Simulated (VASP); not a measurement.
Set up this calculation in VASP 6.6.1, as the native input.

| Property | Result |
| --- | --- |
| Task | single point |
| Functional | PBE |
| Potentials or basis | VASP PAW PBE potentials, release 64 (Mo_sv, Si) |
| Cutoff | 520 eV |
| k mesh | 1 × 1 × 1 |
| Occupations | gaussian, width 0.05 eV |
| Spin | collinear spin |
| Dipole correction | no |
| Further INCAR settings | LREAL = Auto; ALGO = Normal; EDIFF = 1e-07; NBANDS = 175 |

The structure of Si63Mo (a cell with a defect) lies in POSCAR:

```
Si63Mo
1.0
    6.6508880000      6.6508890000      3.8447710000
   -9.9763330000      3.3254440000      1.9223860000
    3.3254440000     -9.9763330000      9.6119280000
Mo Si
1 63
Direct
    0.1310462834      0.9743948654      0.9688325948
    0.3798302179      0.7052740086      0.7050109623
    0.1336711859      0.7079638383      0.2056303068
    0.6328528423      0.4538938142      0.4547453769
    0.8877102481      0.1997681581      0.2008151533
    0.3803345567      0.4506400449      0.9549836072
    0.6310289067      0.2049722144      0.7023961036
    0.1326545396      0.4542616422      0.4540439740
    0.3859005530      0.2018569108      0.2006675752
    0.1331059192      0.2047040030      0.7043758724
    0.8823557180      0.9534068425      0.4559310197
    0.6412356755      0.9538043034      0.9554549606
    0.8825701934      0.7051013929      0.7062532724
    0.3833663370      0.9549158939      0.4546155734
    0.6336995130      0.7014694944      0.2051818870
    0.8862554898      0.4568804402      0.9537463716
    0.1198352119      0.5539294356      0.0456529584
    0.3651661020      0.2915696855      0.7965178255
    0.6166036526      0.0455862620      0.5439000277
    0.1186605990      0.2953103802      0.2952143594
    0.3769553694      0.0434512925      0.0421996107
    0.1163194130      0.0452674013      0.5447948422
    0.8655277856      0.7925163998      0.2977287292
    0.6130512373      0.7943941665      0.7948217081
    0.8659645037      0.5452761914      0.5459933079
    0.3670869583      0.7958843416      0.2952100382
    0.6119835727      0.5383314055      0.0460521725
    0.1152402517      0.8031530631      0.8029812304
    0.3644820308      0.5456076068      0.5455349865
    0.8640097897      0.2995757955      0.7922265056
    0.6206898415      0.2950816365      0.2950459942
    0.8747719991      0.0398309300      0.0402497298
    0.0390346628      0.1494759243      0.9514089421
    0.2910808749      0.8840905816      0.7064552343
    0.5434654366      0.6332361618      0.4552350031
    0.0427987417      0.8861413856      0.2089529249
    0.2985367022      0.6341942524      0.9539687621
    0.0445417982      0.6342456698      0.4554989000
    0.7992348304      0.3809776275      0.2039587329
    0.5400691792      0.3832031127      0.7049594567
    0.7956628027      0.1333852816      0.4540196566
    0.2958724811      0.3825289770      0.2045533320
    0.5547163161      0.1333248438      0.9536061825
    0.0459068994      0.3859404767      0.7047309717
    0.2941978348      0.1337533732      0.4541704484
    0.7915336844      0.8823871439      0.7048955162
    0.5469145595      0.8827497218      0.2053364271
    0.7852057695      0.6275898012      0.9535470081
    0.2027397750      0.6188121854      0.7962131131
    0.4533192526      0.3658332957      0.5446176391
    0.7093958330      0.1143711736      0.2928201987
    0.2020423656      0.3723468364      0.0481021184
    0.4570989224      0.1137256493      0.7943914564
    0.2083121597      0.1167992032      0.2935351773
    0.9468984654      0.8535556553      0.0473777857
    0.7031384387      0.8651163190      0.5452186871
    0.9566531902      0.6140930014      0.2947527611
    0.4630888938      0.8638903469      0.0438525574
    0.7014646160      0.6144399978      0.7937237192
    0.2049766776      0.8663601532      0.5454170323
    0.4542588289      0.6150324448      0.2950025329
    0.9554510880      0.3654650517      0.5443238168
    0.7106312604      0.3651475105      0.0445284901
    0.9483413267      0.1173575658      0.7898499532
```

These files were run (other wordings do the same):

INCAR

```
ALGO = Normal
EDIFF = 1E-7
ENCUT = 520
GGA = PE
ISIF = 2
ISMEAR = 0
ISPIN = 2
LASPH = T
LCHARG = T
LELF = T
LMAXMIX = 4
LORBIT = 11
LREAL = Auto
LVHAR = T
LWAVE = F
MAGMOM = 1.08 0 0 0 0 0 0 0 0 0 0 0 0 0 0 0 0 0 0 0 0.2 0 0 0 0 0 0 0.2 0 0 0 0 0.2 0 0 0 0 0 0 0 0 0 0 0 0 0 0 0 0 0 0 0 0 0 0.2 0 0 0 0 0 0 0 0 0
NBANDS = 175
NELM = 150
PREC = Accurate
SIGMA = 0.05
```

KPOINTS

```
k-points
0
Gamma
  1 1 1
```

Potentials or basis: VASP PAW PBE potentials, release 64 (Mo_sv, Si).

Launch:

```bash
$ cat potpaw_PBE.64/Mo_sv/POTCAR potpaw_PBE.64/Si/POTCAR > POTCAR
$ mpirun -np 1 vasp_gam > vasp.out
```

Results of the run:

```
Pressure                                              : 1.5 GPa
Largest force                                         : 0.043 eV/Å
Band gap on the k mesh                                : 0.82 eV
Net moment                                            : 2.00 μB per cell
Site moments                                          : Mo +1.40; Si +0.00, -0.00, +0.01, +0.02, -0.02, -0.03 (each value once) μB
Valence electrons inside the program's atomic spheres : Mo 12.55; Si 1.68, 1.69, 1.67, 1.72, 1.73 (each value once)
```

Caveat: the k points lie up to 0.67 Å⁻¹ apart.

It took 25 min on 1 thread of AMD EPYC 7R43 64-Core Processor (Zen 3), on a shared host, peak memory 1.6 GiB.
